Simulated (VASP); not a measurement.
Input of a VASP 6.6.1 run:

Contents of INCAR:

```
SYSTEM = InAs
PREC     = Accurate       ! precision mode
ENCUT    = 500            ! plane-wave cutoff, eV
EDIFF    = 1E-6           ! SCF threshold, eV
ISMEAR   = 0              ! smearing method
SIGMA    = 0.01           ! smearing width, eV
LREAL    = .FALSE.        ! projectors in reciprocal space
LASPH    = .TRUE.         ! aspherical terms in the spheres
NELM     = 120            ! most SCF steps
ALGO     = Normal         ! electronic algorithm
ISIF     = 2              ! what is computed and relaxed
LWAVE    = .FALSE.        ! write WAVECAR
LCHARG   = .FALSE.        ! write CHGCAR
GGA      = PS             ! functional
NBANDS   = 16             ! bands
GGA_COMPAT= .FALSE.
```

Contents of KPOINTS:

```
Automatic mesh
0
G
  10 10 10
  0 0 0
```

The input POSCAR:

```
InAs
1.0
   -0.0155421358      3.0287931684      3.0602285043
    3.0287931684     -0.0155421358      3.0602285043
    3.0132510326      3.0132510326      0.0000000000
In As
1 1
Direct
   -0.0008790621     -0.0008790621      0.0008790621
    0.2508790621      0.2508790621      0.2491209379
```

Potentials or basis: VASP PAW PBE potentials, release 64 (In_d, As).

The run is started by

```sh
$ cat potpaw_PBE.64/In_d/POTCAR potpaw_PBE.64/As/POTCAR > POTCAR
$ mpirun -np 1 vasp_std > vasp.out
```

Question: Estimate the pressure.

Answer: 0.3 GPa.

Question: What does it give for the band gap on the k mesh?

Answer: 0.07 eV, direct.

Forces in eV/Å, atoms in the order of the input:
```
In   0.000  0.000 -0.002
As   0.000  0.000  0.002
```

Caveat: the PAW data sets were made with another functional, which shifts forces and pressure a little; spin-orbit coupling is left out, which moves the levels of the heavy elements.

Timing: the PBEsol single point behind this (2 atoms in its input) took 2.7 min of wall time on one MPI rank of Intel Xeon 8259CL. The host was shared with other jobs.
